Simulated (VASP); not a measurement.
## SnS2: single point with PBE

Crystal: SnS2.

```xyz
3
Lattice="3.8592 0.0000 0.0000 -1.9296 3.3421 0.0000 0.0000 0.0000 5.6600" Properties=species:S:1:pos:R:3 pbc="T T T"
Sn    0.0000    0.0000    0.0000
S     0.0000    2.2281    1.3933
S     1.9296    1.1140    4.2666
```

This cell differs from its parent crystal: epitaxial xy strain +5.4%.

* Program: VASP 6.6.1
* Task: single point
* Functional: PBE
* Potentials or basis: VASP PAW PBE potentials, release 64 (Sn_d, S)
* Cutoff: 500 eV
* k mesh: 12 × 12 × 4
* Occupations: fermi-dirac, width 0.02 eV
* Spin: no spin polarisation

```yaml
Pressure: -1.7 GPa
Largest_force: 0.173 eV/Å
Band_gap_on_the_k_mesh: 0.59 eV
```

Forces on the atoms (eV/Å):
```
Sn   0.000  0.000  0.000
S    0.000  0.000  0.173
S    0.000  0.000 -0.173
```

Stress tensor (GPa, compression positive):
```
-3.78  0.00  0.00
 0.00 -3.78  0.00
 0.00  0.00  2.50
```

Levels at points of the mesh, in eV from the valence-band top:
```csv
k point,band 11,band 12,band 13,band 14,band 15,band 16
"(0.00, 0.00, 0.00)",-1.17,-1.17,0.00,0.59,2.60,4.48
"(0.50, 0.00, 0.00)",-2.73,-1.18,-0.77,1.03,3.88,5.55
"(0.00, 0.00, 0.50)",-1.49,-1.01,-1.01,1.74,2.68,4.15
"(0.50, 0.00, 0.50)",-1.81,-1.19,-1.08,1.11,4.18,5.67
```

Wall time 2.4 min on 1 thread of Intel Xeon 8259CL, on a shared host, peak memory 0.19 GiB.

Caveat: the cell differs from its parent crystal (epitaxial xy strain +5.4%); the stress differs along the axes, from -4 to 2 GPa; semilocal functionals underestimate gaps, and a narrow one can read as zero; spin-orbit coupling is left out, which moves the levels of the heavy elements; this functional lacks dispersion, which binds layers or chains, so the pressure and a relaxed spacing across them are unreliable. A k mesh can miss the band edges.
